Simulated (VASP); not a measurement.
# MoSeS in VASP: single point with PBEsol

Aim: the single point of MoSeS with PBEsol.

Program: VASP 6.6.1. These are calculated values, not measurements. Logs are shortened: lines on timing, memory, paths and dates and some standing lists are left out, and cuts for length are marked.

### Step 1. The cell of the first run

The cell holds a slab with vacuum, 3 atoms: a = 3.158 Å, b = 3.158 Å, c = 24.540 Å, α = 90.00°, β = 90.00°, γ = 120.00°.

### Step 2. Single point, PBEsol, non-collinear spin, zero start, spin-orbit coupling

INCAR

```
SYSTEM = MoSeS
PREC = Accurate
ENCUT = 400
EDIFF = 1E-6
ISMEAR = 0
SIGMA = 0.04
LREAL = .FALSE.
LASPH = .TRUE.
NELM = 200
ALGO = Normal
ISIF = 2
LWAVE = .FALSE.
LCHARG = .TRUE.
MAGMOM = 0 0 0 0 0 0 0 0 0
LORBIT = 11
LSORBIT = .TRUE.
GGA_COMPAT = .FALSE.
LORBMOM = .TRUE.
LMAXMIX = 4
LDIPOL = .TRUE.
IDIPOL = 3
DIPOL = 0.5 0.5 0.621
GGA = PS
LVHAR = .TRUE.
LVACPOTAV = .TRUE.
NBANDS = 39
NELMDL = -8
```

KPOINTS

```
regular mesh
0
G
  12 12 1
  0 0 0
```

POSCAR

```
MoSeS
1.0
    3.1580831480      0.0000000000      0.0000000000
   -1.5790415740      2.7349802334      0.0000000000
    0.0000000000      0.0000000000     24.5400000000
S Mo Se
1 1 1
Direct
    0.3333333333      0.6666666667      0.5562281498
    0.6666666667      0.3333333333      0.6188759117
    0.3333333333      0.6666666667      0.6885839672
```

Potentials or basis: VASP PAW PBE potentials, release 64 (S, Mo_sv, Se).

The run is started by

```bash
$ cat potpaw_PBE.64/S/POTCAR potpaw_PBE.64/Mo_sv/POTCAR potpaw_PBE.64/Se/POTCAR > POTCAR
$ mpirun -np 1 vasp_ncl > vasp.out
```

OUTCAR:

```text
SYSTEM = MoSeS
   PREC = Accurate
   ENCUT = 400
   EDIFF = 1E-6
   ISMEAR = 0
   LREAL = .FALSE.
   LASPH = .TRUE.
   NELM = 200
   ISIF = 2
   LORBIT = 11
   LSORBIT = .TRUE.
   GGA = PS
   NELMDL = -8

 ion  position               nearest neighbor table
   1  0.333  0.667  0.556-   2 2.38   2 2.38   2 2.38
   2  0.667  0.333  0.619-   1 2.38   1 2.38   1 2.38   3 2.50   3 2.50   3 2.50
   3  0.333  0.667  0.689-   2 2.50   2 2.50   2 2.50

  LATTYP: Found a hexagonal cell.
 ALAT       =     3.1580831480
 C/A-ratio  =     7.7705363823

  Lattice vectors:

 A1 = (   3.1580831480,   0.0000000000,   0.0000000000)
 A2 = (  -1.5790415740,   2.7349802334,   0.0000000000)
 A3 = (   0.0000000000,   0.0000000000,  24.5400000000)

Analysis of symmetry for initial positions (statically):
=====================================================================
 Subroutine PRICEL returns:
 Original cell was already a primitive cell.

 Routine SETGRP: Setting up the symmetry group for a
 hexagonal supercell.

 Subroutine GETGRP returns: Found  6 space group operations
 (whereof  6 operations were pure point group operations)
 out of a pool of 24 trial point group operations.

The static configuration has the point symmetry C_3v.

Analysis of symmetry for dynamics (positions and initial velocities):
=====================================================================
 Subroutine PRICEL returns:
 Original cell was already a primitive cell.

 Routine SETGRP: Setting up the symmetry group for a
 hexagonal supercell.

 Subroutine GETGRP returns: Found  6 space group operations
 (whereof  6 operations were pure point group operations)
 out of a pool of 24 trial point group operations.

The dynamic configuration has the point symmetry C_3v.

Analysis of structural, dynamic, and magnetic symmetry:
=====================================================================
 Subroutine PRICEL returns:
 Original cell was already a primitive cell.

 Routine SETGRP: Setting up the symmetry group for a
 hexagonal supercell.

 Subroutine GETGRP returns: Found  6 space group operations
 (whereof  6 operations were pure point group operations)
 out of a pool of 24 trial point group operations.

The overall configuration has the point symmetry C_3v.

 Subroutine INISYM returns: Found  6 space group operations
[... 1171 lines left out ...]
     -0.00000      1.82332     13.64984        -0.000000      0.000000     -0.065846
      1.57904      0.91166     15.18721         0.000000     -0.000000     -0.059433
     -0.00000      1.82332     16.89785        -0.000000     -0.000000      0.125278
 -----------------------------------------------------------------------------------
    total drift:                               -0.000000      0.000000     -0.000077

  FREE ENERGIE OF THE ION-ELECTRON SYSTEM (eV)
  ---------------------------------------------------
  free  energy   TOTEN  =       -22.5790710958 eV

  energy  without entropy=      -22.5790710958  energy(sigma->0) =      -22.57907110

 vacuum level on the upper side and lower side of the slab         2.843         3.560

 orbital moment (x)

 # of ion     p       d       tot
 ----------------------------------------
  1         0.000   0.000   0.000
  2         0.000  -0.000  -0.000
  3         0.000  -0.000  -0.000
 ----------------------------------------
            0.000  -0.000  -0.000

 orbital moment (y)

 # of ion     p       d       tot
 ----------------------------------------
  1        -0.000   0.000  -0.000
  2        -0.000  -0.000  -0.000
  3         0.000  -0.000   0.000
 ----------------------------------------
           -0.000  -0.000  -0.000

 orbital moment (z)

 # of ion     p       d       tot
 ----------------------------------------
  1         0.000   0.000   0.000
  2         0.000   0.000   0.000
  3         0.000   0.000   0.000
 ----------------------------------------
            0.000   0.000   0.000

 Spin-Orbit-Coupling matrix elements

 Ion:    1  E_soc:     -0.0022286
 l=   1
     0.0000000    -0.0003606    -0.0003932
    -0.0003606     0.0000000    -0.0003606
    -0.0003932    -0.0003606     0.0000000
 l=   2
     0.0000000     0.0000000     0.0000000     0.0000000     0.0000000
     0.0000000     0.0000000     0.0000000     0.0000000     0.0000000
     0.0000000     0.0000000     0.0000000     0.0000000     0.0000000
     0.0000000     0.0000000     0.0000000     0.0000000     0.0000000
     0.0000000     0.0000000     0.0000000     0.0000000     0.0000000
 l=   3
     0.0000000     0.0000000     0.0000000     0.0000000     0.0000000     0.0000000     0.0000000
     0.0000000     0.0000000     0.0000000     0.0000000     0.0000000     0.0000000     0.0000000
     0.0000000     0.0000000     0.0000000     0.0000000     0.0000000     0.0000000     0.0000000
     0.0000000     0.0000000     0.0000000     0.0000000     0.0000000     0.0000000     0.0000000
[... 29 lines left out ...]
 l=   2
     0.0000000     0.0000006     0.0000000     0.0000006    -0.0000070
     0.0000006     0.0000000    -0.0000007     0.0000088     0.0000006
     0.0000000    -0.0000007     0.0000000    -0.0000007     0.0000000
     0.0000006     0.0000088    -0.0000007     0.0000000     0.0000006
    -0.0000070     0.0000006     0.0000000     0.0000006     0.0000000
 l=   3
     0.0000000     0.0000000     0.0000000     0.0000000     0.0000000     0.0000000     0.0000000
     0.0000000     0.0000000     0.0000000     0.0000000     0.0000000     0.0000000     0.0000000
     0.0000000     0.0000000     0.0000000     0.0000000     0.0000000     0.0000000     0.0000000
     0.0000000     0.0000000     0.0000000     0.0000000     0.0000000     0.0000000     0.0000000
     0.0000000     0.0000000     0.0000000     0.0000000     0.0000000     0.0000000     0.0000000
     0.0000000     0.0000000     0.0000000     0.0000000     0.0000000     0.0000000     0.0000000
     0.0000000     0.0000000     0.0000000     0.0000000     0.0000000     0.0000000     0.0000000

 total charge

# of ion       s       p       d       tot
------------------------------------------
    1        1.356   2.330   0.000   3.686
    2        2.294   6.224   4.016  12.534
    3        1.481   2.345   0.071   3.897
--------------------------------------------------
tot          5.131  10.899   4.087  20.117

 magnetization (x)

# of ion       s       p       d       tot
------------------------------------------
    1       -0.000   0.000   0.000  -0.000
    2       -0.000  -0.000   0.000  -0.000
    3       -0.000   0.000   0.000  -0.000
--------------------------------------------------
tot         -0.000  -0.000   0.000  -0.000

 magnetization (y)

# of ion       s       p       d       tot
------------------------------------------
    1        0.000   0.000   0.000   0.000
    2        0.000  -0.000   0.000  -0.000
    3        0.000   0.000   0.000   0.000
--------------------------------------------------
tot          0.000  -0.000   0.000  -0.000

 magnetization (z)

# of ion       s       p       d       tot
------------------------------------------
    1       -0.000   0.000   0.000  -0.000
    2        0.000   0.000   0.000   0.000
    3        0.000   0.000   0.000   0.000
--------------------------------------------------
tot          0.000   0.000   0.000   0.000
```

It took 12 min on 1 thread of Intel Xeon Platinum 8488C (Sapphire Rapids), shared host; peak memory 0.77 GiB.

Results:

| Quantity | Value |
| --- | --- |
| Free energy | -22.5791 eV |
| Largest force | 0.125 eV/Å |
| Net moment | 0.00 μB per cell |
| Valence electrons inside the program's atomic spheres | S 3.69; Mo 12.53; Se 3.90 |

Forces in eV/Å, atoms in the order of the input:
```
S    0.000  0.000 -0.066
Mo   0.000  0.000 -0.059
Se   0.000  0.000  0.125
```

Moments on the atoms (μB; x, y, z):
```
S   0.00 0.00 0.00
Mo  0.00 0.00 0.00
Se  0.00 0.00 0.00
```

Caveat: the PAW data sets were made with another functional, which shifts forces and pressure a little.
